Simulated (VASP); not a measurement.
# Ir (P-1) in VASP: single point with PBE

Aim: the single point of Ir with PBE.

Program: VASP 6.6.1. These are calculated values, not measurements. Logs are shortened: lines on timing, memory, paths and dates and some standing lists are left out, and cuts for length are marked.

## 1. The cell of the first run

The typed cell holds 2 atoms: a = 2.737 Å, b = 2.737 Å, c = 4.741 Å, α = 73.22°, β = 73.22°, γ = 60.00°.

## 2. Single point, PBE (atoms moved at random)

INCAR

```
ALGO = Fast
EDIFF = 1E-6
ENCUT = 520
GGA = PE
ISIF = 2
ISMEAR = 0
LASPH = True
LCHARG = False
LREAL = False
LWAVE = False
NBANDS = 16
NELM = 80
PREC = Accurate
SIGMA = 0.15
```

KPOINTS

```
k-points
0
Gamma
  12 12 14
```

POSCAR

```
Ir
1.0
    0.0000000000     -1.9353284930     -1.9353284930
   -1.9353284930      0.0000000000     -1.9353284930
    1.9353284930      1.9353284930     -3.8706569859
Ir
2
Direct
    0.5134794950      0.5342815065      0.4992559205
   -0.0134794950     -0.0342815065      0.0007440795
```

Potentials or basis: VASP PAW PBE potentials, release 64 (Ir).

On the command line:

```
> cat potpaw_PBE.64/Ir/POTCAR > POTCAR
> mpirun -np 1 vasp_std > vasp.out
```

OUTCAR:

```text
EDIFF = 1E-6
   ENCUT = 520
   GGA = PE
   ISIF = 2
   ISMEAR = 0
   LASPH = True
   LREAL = False
   NELM = 80
   PREC = Accurate

 ion  position               nearest neighbor table
   1  0.513  0.534  0.499-   2 2.61   2 2.66   2 2.72   2 2.78   2 2.83   2 2.88
   2  0.987  0.966  0.001-   1 2.61   1 2.66   1 2.72   1 2.78   1 2.83   1 2.88

  LATTYP: Found a trigonal (rhomboedric) cell.
 ALAT       =     4.7405672925
 COS(alpha) =     0.8333333333

  Lattice vectors:

 A1 = (   1.9353284930,   3.8706569860,  -1.9353284929)
 A2 = (   3.8706569860,   1.9353284930,  -1.9353284929)
 A3 = (   1.9353284930,   1.9353284930,  -3.8706569859)

Analysis of symmetry for initial positions (statically):
=====================================================================
 Subroutine PRICEL returns:
 Original cell was already a primitive cell.

 Routine SETGRP: Setting up the symmetry group for a
 trigonal (rhombohedral) supercell.

 Subroutine GETGRP returns: Found  2 space group operations
 (whereof  1 operations were pure point group operations)
 out of a pool of 12 trial point group operations.

The static configuration has the point symmetry C_1 .
 The point group associated with its full space group is S_2 .

Analysis of symmetry for dynamics (positions and initial velocities):
=====================================================================
 Subroutine PRICEL returns:
 Original cell was already a primitive cell.

 Routine SETGRP: Setting up the symmetry group for a
 trigonal (rhombohedral) supercell.

 Subroutine GETGRP returns: Found  2 space group operations
 (whereof  1 operations were pure point group operations)
 out of a pool of 12 trial point group operations.

The dynamic configuration has the point symmetry C_1 .
 The point group associated with its full space group is S_2 .

 Subroutine INISYM returns: Found  2 space group operations
 (whereof  1 operations are pure point group operations),
 and found     1 'primitive' translations

----------------------------------------------------------------------------------------

                                     Primitive cell

  volume of cell :      28.9951

  direct lattice vectors                    reciprocal lattice vectors
     0.000000000 -1.935328493 -1.935328493     0.129177037 -0.387531110 -0.129177037
    -1.935328493  0.000000000 -1.935328493    -0.387531110  0.129177037 -0.129177037
     1.935328493  1.935328493 -3.870656986     0.129177037  0.129177037 -0.129177037

  length of vectors
     2.736967802  2.736967802  4.740567292     0.428431763  0.428431763  0.223741191

  position of ions in fractional coordinates (direct lattice)
     0.513479495  0.534281507  0.499255920
     0.986520505  0.965718493  0.000744080

  ion indices of the primitive-cell ions
   primitive index   ion index
                 1           1
                 2           2

----------------------------------------------------------------------------------------

 KPOINTS: k-points

Automatic generation of k-mesh.
 Grid dimensions read from file:
 generate k-points for:   12   12   14

 Generating k-lattice:

  Cartesian coordinates                     Fractional coordinates (reciprocal lattice)
     0.010764753 -0.032294259 -0.010764753     0.083333333  0.000000000  0.000000000
    -0.032294259  0.010764753 -0.010764753     0.000000000  0.083333333  0.000000000
     0.009226931  0.009226931 -0.009226931     0.000000000  0.000000000  0.071428571

  Length of vectors
     0.035702647  0.035702647  0.015981514

  Shift w.r.t. Gamma in fractional coordinates (k-lattice)
     0.000000000  0.000000000  0.000000000

 -----------------------------------------------------------------------------
|                                                                             |
|           W    W    AA    RRRRR   N    N  II  N    N   GGGG   !!!           |
|           W    W   A  A   R    R  NN   N  II  NN   N  G    G  !!!           |
|           W    W  A    A  R    R  N N  N  II  N N  N  G       !!!           |
|           W WW W  AAAAAA  RRRRR   N  N N  II  N  N N  G  GGG   !            |
|           WW  WW  A    A  R   R   N   NN  II  N   NN  G    G                |
|           W    W  A    A  R    R  N    N  II  N    N   GGGG   !!!           |
|                                                                             |
|     Your reciprocal lattice and k-lattice belong to different lattice       |
|     classes:                                                                |
|                                                                             |
|        The reciprocal lattice is rhombohedral (trigonal),                   |
|        whereas your k-lattice is base-centered monoclinic.                  |
|                                                                             |
|     Results are often still useful ...                                      |
|                                                                             |
 -----------------------------------------------------------------------------

 WARNING: IBZKPT: internal override: KBLOWUP is changed to .FALSE.
      ... skipping the blow-up phase ...

 Subroutine IBZKPT returns following result:
 ===========================================

 Found   1012 irreducible k-points:

 Following reciprocal coordinates:
            Coordinates               Weight
  0.000000  0.000000  0.000000      1.000000
  0.083333  0.000000  0.000000      2.000000
  0.166667  0.000000 -0.000000      2.000000
  0.250000  0.000000  0.000000      2.000000
  0.333333  0.000000 -0.000000      2.000000
  0.416667  0.000000  0.000000      2.000000
[... 16 lines left out ...]
  0.250000  0.166667  0.000000      2.000000
  0.333333  0.166667 -0.000000      2.000000
 [... further k-points ...]
   k-points           NKPTS =   1012   k-points in BZ     NKDIM =   1012   number of bands    NBANDS=     16
   number of dos      NEDOS =    301   number of ions     NIONS =      2
   total plane-waves  NPLWV =  14400
   dimension x,y,z NGX =    20 NGY =   20 NGZ =   36
   dimension x,y,z NGXF=    40 NGYF=   40 NGZF=   72
   ions per type =               2
   NGX,Y,Z   is equivalent  to a cutoff of  12.15, 12.15, 12.62 a.u.
   NGXF,Y,Z  is equivalent  to a cutoff of  24.30, 24.30, 25.25 a.u.
 SYSTEM =  unknown system
   PREC   = accura    normal or accurate (medium, high low for compatibility)
   ISTART =      0    job   : 0-new  1-cont  2-samecut
   ICHARG =      2    charge: 1-file 2-atom 10-const
   ISPIN  =      1    spin polarized calculation?
   LNONCOLLINEAR =      F non collinear calculations
   LSORBIT =      F    spin-orbit coupling
   LASPH  =      T    aspherical Exc in radial PAW
   ENCUT  =  520.0 eV  38.22 Ry    6.18 a.u.   5.09  5.09  8.81*2*pi/ulx,y,z
   NELM   =     80;   NELMIN=  2; NELMDL= -5     # of ELM steps
   EDIFF  = 0.1E-05   stopping-criterion for ELM
   LREAL  =      F    real-space projection
   EDIFFG = 0.1E-04   stopping-criterion for IOM
   NSW    =      0    number of steps for IOM
   IBRION =     -1    ionic relax: 0-MD 1-quasi-New 2-CG
   NFREE  =      0    steps in history (QN), initial steepest desc. (CG)
   ISIF   =      2    stress and relaxation
   ISYM   =      2    0-nonsym 1-usesym 2-fastsym
   POTIM  = 0.5000    time-step for ionic-motion
   TEBEG  =    0.0;   TEEND  =   0.0 temperature during run
   PSTRESS=    0.0 pullay stress
   NELECT =      18.0000    total number of electrons
   NUPDOWN=      -1.0000    fix difference up-down
   EMIN   =  10.00;   EMAX   =-10.00  energy-range for DOS
   EFERMI =   0.00;   METHOD = LEGACY
   ISMEAR =     0;   SIGMA  =   0.15  broadening in eV -4-tet -1-fermi 0-gaus
   EFERMI_NEDOS =   21; number of points for ismear=-14 and -15
   IALGO  =     68    algorithm
   IMIX   =      4    mixing-type and parameters
     AMIX     =   0.40;   BMIX     =  1.00
     AMIX_MAG =   1.60;   BMIX_MAG =  1.00
  volume/ion in A,a.u.               =      14.50        97.83
  Fermi-wavevector in a.u.,A,eV,Ry     =   1.396554  2.639104 26.536290  1.950362
  Thomas-Fermi vector in A             =   2.519897
   LORBIT       =      0    0 simple, 1 ext, 2 COOP (PROOUT), +10 PAW based schemes
   GGA     = PE    functional components
   LHFCALC =     F    Hartree Fock is set to
   AEXX    =    0.0000 exact exchange contribution
   IVDW    =     0    specifies the selected vdW correction
   LEPSILON=     F    determine dielectric tensor
   LRPA    =     F    only Hartree local field effects (RPA)
 non-spin polarized calculation
 RMM-DIIS sequential band-by-band and
 Gauss-broadening in eV      SIGMA  =   0.15
  energy-cutoff  :      520.00
  volume of cell :       29.00
 maximum number of plane-waves:       795
   NGX = 11   NGY = 11   NGZ = 17

 number of electron      18.0000000 magnetization

 Free energy of the ion-electron system (eV)
  ---------------------------------------------------
  ext. energy  EPLUGINS =         0.00000000
  ---------------------------------------------------
  free energy    TOTEN  =       -17.60862914 eV

  energy without entropy =      -17.58854847  energy(sigma->0) =      -17.59858881

 E-fermi :   9.9963     XC(G=0): -13.8388

 val. band max:        9.9955146976   @ k =   0.4167   0.0833   0.3571
 cond. band min:       9.9969179130   @ k =   0.0833   0.3333   0.4286
 fundamental gap:      0.0014032154
 Fermi energy:         9.9962570888

 k-point     1 :       0.0000    0.0000    0.0000
  band No.  band energies     occupation
      1      -0.8654      2.00000
      2       2.1821      2.00000
      3       6.0886      2.00000
      4       6.1701      2.00000
      5       6.2463      2.00000
      6       6.3161      2.00000
[... 8 lines left out ...]
     15      24.6572      0.00000
     16      29.4708      0.00000

 k-point     2 :       0.0833    0.0000    0.0000
  band No.  band energies     occupation
      1      -0.5904      2.00000
      2       2.4297      2.00000
      3       5.9387      2.00000
      4       6.1249      2.00000
      5       6.2186      2.00000
      6       6.4543      2.00000
[... 8 lines left out ...]
     15      25.1178      0.00000
     16      28.5782      0.00000
[... 387 lines left out ...]
      5       6.0805      2.00000
      6       6.8002      2.00000
[... 8 lines left out ...]
     15      25.7508      0.00000
     16      25.9611      0.00000

 k-point    24 :       0.3333    0.1667   -0.0000
  band No.  band energies     occupation
      1       2.0172      2.00000
      2       4.1522      2.00000
      3       4.6455      2.00000
      4       5.0071      2.00000
      5       5.5275      2.00000
      6       6.4414      2.00000
[... 8 lines left out ...]
     15      24.0912      0.00000
     16      25.4298      0.00000

 [... further k-points ...]
[... 5 lines left out ...]
  --------------------------------------------------------------------------------------
  -------------------------------------------------------------------------------------
  Total        0.4754643      0.8134594      0.0663420      0.5619566     -0.1689636      0.1345642
  in kB       26.2726816     44.9492442      3.6658533     31.0519807     -9.3364042      7.4355993
  external PRESSURE =      24.9625931 kB  Pullay stress =       0.0000000 kB

 VOLUME and BASIS-vectors are now :
 -----------------------------------------------------------------------------
  energy-cutoff  :      520.00
  volume of cell :       29.00
      direct lattice vectors                 reciprocal lattice vectors
     0.000000000 -1.935328493 -1.935328493     0.129177037 -0.387531110 -0.129177037
    -1.935328493  0.000000000 -1.935328493    -0.387531110  0.129177037 -0.129177037
     1.935328493  1.935328493 -3.870656986     0.129177037  0.129177037 -0.129177037

 POSITION                                       TOTAL-FORCE (eV/Angst)
 -----------------------------------------------------------------------------------
     -0.06779     -0.02753     -3.96021         0.655399      0.316987      0.702929
     -1.86754     -1.90780     -3.78110        -0.655399     -0.316987     -0.702929
 -----------------------------------------------------------------------------------
    total drift:                                0.000000      0.000000      0.000000

  FREE ENERGIE OF THE ION-ELECTRON SYSTEM (eV)
  ---------------------------------------------------
  free  energy   TOTEN  =       -17.6086291393 eV

  energy  without entropy=      -17.5885484729  energy(sigma->0) =      -17.59858881
```

Run time: 11 min. Hardware: 1 thread of AMD EPYC 7R43 (Zen 3), shared host; peak memory 0.44 GiB.

What came out:

* Free energy: -17.6086 eV
* Pressure: 2.5 GPa
* Largest force: 1.012 eV/Å
* Band gap on the k mesh: zero (bands 9 and 10 overlap by 2.57 eV)

Forces on the atoms (eV/Å):
```
Ir   0.655  0.317  0.703
Ir  -0.655 -0.317 -0.703
```

Levels at points of the mesh, in eV from the Fermi level:
```csv
k point,band 7,band 8,band 9,band 10,band 11,band 12
"(0.00, 0.00, 0.00)",-3.62,-1.26,-1.21,-0.70,0.55,0.73
"(0.50, 0.00, 0.00)",-1.55,-1.45,0.97,1.06,3.62,3.92
"(0.00, 0.50, 0.00)",-1.78,-1.54,0.90,1.14,3.39,4.12
"(0.50, 0.50, 0.00)",0.37,0.85,0.87,1.33,1.68,2.24
"(0.00, 0.00, 0.50)",-3.11,-3.00,-1.62,-1.55,-0.27,-0.22
"(0.50, 0.00, 0.50)",0.50,0.74,0.89,1.25,1.46,1.78
"(0.00, 0.50, 0.50)",0.51,0.67,0.89,1.27,1.57,2.05
"(0.50, 0.50, 0.50)",-2.02,-1.75,0.84,1.20,3.24,4.22
```

Caveat: the cell differs from its parent crystal (atoms moved at random); spin-orbit coupling is left out, which moves the levels of the heavy elements; forces of over 1 eV/Å act on the atoms, so gaps and moduli don't describe the material at rest.
